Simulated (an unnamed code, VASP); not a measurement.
## One calculation of C, two programs

Contents of INCAR:

```
  PREC = Accurate
  ENCUT = 520
  EDIFF = 1E-8
  ISMEAR = -1
  SIGMA = 0.08
  LREAL = F
  LASPH = T
  NELM = 100
  ALGO = Normal
  ISIF = 2
  LWAVE = F
  LCHARG = F
  GGA = PE
  LEFG = T
  NBANDS = 11
```

File KPOINTS:

```
Automatic mesh
0
Gamma
  20 20 20
```

The input POSCAR:

```
C
1.0
    0.0178340000      1.7923170000      1.7923170000
    1.7923170000      0.0178340000      1.7923170000
    1.7923170000      1.7923170000      0.0178340000
C
2
Direct
    0.5000000000      0.5000000000      0.5000000000
    0.7500000000      0.7500000000      0.7500000000
```

Input for the unnamed code:

```yaml
crystal:
  lattice:
    - [0.017834, 1.792317, 1.792317]
    - [1.792317, 0.017834, 1.792317]
    - [1.792317, 1.792317, 0.017834]
  atoms:
    - { symbol: C, position: [0.5, 0.5, 0.5] }
    - { symbol: C, position: [0.75, 0.75, 0.75] }
kpoints:
  mp_grid: { grid: [20, 20, 20] }
scf:
  occupations: { method: fermi_dirac, width: 0.08 }
hamiltonian:
  xc: pbe
  pseudopotentials: { kind: all_electron, datasets: crystal }
output:
  forces: true
  stress: true
  eigenvalues: true
  efg: { contact_densities: true }
```

Change from the starting cell: equal xy, yz and zx shear strains of +1 %, crystal datasets.

Alike in both runs: task electric field gradients; functional PBE; k mesh 20 × 20 × 20; occupations fermi-dirac, width 0.08 eV; no spin polarisation.

|  | VASP | unnamed code |
| --- | --- | --- |
| version | VASP 6.6.1 | unnamed code |
| potentials or method | VASP PAW PBE potentials, release 64 (C), cutoff 520 eV | all-electron PAW with datasets made for the crystal, scalar-relativistic |

The unnamed code gave:

```
gap on the k mesh at the Fermi level (eV)                     : 4.13
pressure (GPa)                                                : 1.9
traceless stress, the component that is largest in VASP (GPa) : -5.60
rms of the force components (eV/Å)                            : 0.022
size of Vzz on the site where it differs most (V/Å²)          : 2.1
```

Task: What did VASP give for the same quantities?

Result: gap on the k mesh at the Fermi level (eV): 4.12; pressure (GPa): 2.6; traceless stress, the component that is largest in VASP (GPa): -5.63; rms of the force components (eV/Å): 0.024; size of Vzz on the site where it differs most (V/Å²): 2.2.

Atom by atom the forces differ by 0.003 eV/Å (rms over components). The unnamed code ran all-electron here, and VASP with PAW potentials.

How long it took:

|  | unnamed code | VASP |
| --- | --- | --- |
| wall time | 16 s | not given |
| run on | 1 thread | 1 core |
| processor | Intel Xeon 6975P-C (Granite Rapids) | Intel Xeon Platinum 8488C (Sapphire Rapids) |
| launch command | `dft run input.yaml --threads 1 --pin off --max-ram 3072MiB --backend cpu --events-out ev --progress --plain --runs-dir out` | `mpirun -np 1 vasp_std > vasp.out` |

Each time is that of a single run on a host shared with other jobs, which can slow it. A run may also have computed things that aren't shown. The unnamed code was a development build. These times show the scale of the cost.
